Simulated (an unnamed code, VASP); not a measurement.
KI2 in VASP and in the unnamed code

The input INCAR:

```
SYSTEM = KI2
ALGO     = Normal         ! electronic algorithm
EDIFF    = 1E-7           ! SCF threshold, eV
ENCUT    = 520            ! plane-wave cutoff, eV
GGA      = PE             ! functional
ISIF     = 2              ! what is computed and relaxed
ISMEAR   = 0              ! smearing method
LASPH    = .True.         ! aspherical terms in the spheres
LCHARG   = .False.        ! write CHGCAR
LREAL    = .False.        ! projectors in reciprocal space
LWAVE    = .False.        ! write WAVECAR
NBANDS   = 18             ! bands
NELM     = 60             ! most SCF steps
PREC     = Accurate       ! precision mode
SIGMA    = 0.1            ! smearing width, eV
```

Contents of KPOINTS:

```
k-points
0
Gamma
  6 6 4
  0 0 0
```

Contents of POSCAR:

```
KI2
1.0
    4.9594331927      0.0000000000      0.0000000000
   -2.4797165963      4.2949951332      0.0000000000
    0.0000000000      0.0000000000      5.3548697263
K I
1 2
Direct
    0.0000000000      0.0000000000      0.0000000000
    0.3333333333      0.6666666667      0.5000000000
    0.6666666667      0.3333333333      0.5000000000
```

Input for the unnamed code:

```yaml
crystal:
  lattice:
    - [4.9594331927, 0.0, 0.0]
    - [-2.4797165963, 4.2949951332, 0.0]
    - [0.0, 0.0, 5.3548697263]
  atoms:
    - { symbol: K, position: [0.0, 0.0, 0.0] }
    - { symbol: I, position: [0.3333333333, 0.6666666667, 0.5] }
    - { symbol: I, position: [0.6666666667, 0.3333333333, 0.5] }
basis:
  ecutwfc: 420
kpoints:
  mp_grid: { grid: [6, 6, 4] }
hamiltonian:
  xc: pbe
scf:
  occupations: { method: gaussian, width: 0.1 }
  lower_state_search: "off"
output:
  forces: true
  stress: true
  eigenvalues: true
```

Alike in both runs: task single point; functional PBE; k mesh 6 × 6 × 4; occupations gaussian, width 0.1 eV; no spin polarisation.

|  | VASP | unnamed code |
| --- | --- | --- |
| version | VASP 6.6.1 | unnamed code |
| potentials or method | VASP PAW PBE potentials, release 64 (K_sv, I) | scalar-relativistic, plane waves, PAW |
| plane-wave cutoff (eV) | 520 | 420 |
| valence electrons in the cell | 23 | 43 |

```csv
,VASP,unnamed code,unnamed code less VASP
gap on the k mesh at the Fermi level (eV),none,none,-
pressure (GPa),11.1,11.1,+0.01
"traceless stress, the component that is largest in VASP (GPa)",-14.03,-14.06,-0.030
```

A gap of «none» marks a metal or a gap that the smearing closes. VASP's potentials hold 23 valence electrons a cell and the unnamed code's 43, so a difference there can come from the potentials and not from the codes.

Spin-orbit coupling is off throughout.

Cost of the runs:

|  | VASP | unnamed code |
| --- | --- | --- |
| wall time | not given | 3.2 s |
| run on | 1 core | 1 thread |
| processor | virtual AMD Turin | Arm Neoverse V2 |
| launch command | `mpirun -np 1 vasp_std > vasp.out` | `dft run input.yaml --threads 1 --pin off --max-ram 2560MiB --backend cpu --events-out ev --progress --plain --runs-dir out` |

Each time is that of a single run on a shared host, so it is rough. A time includes anything else that the run computed. The unnamed code was a development build.
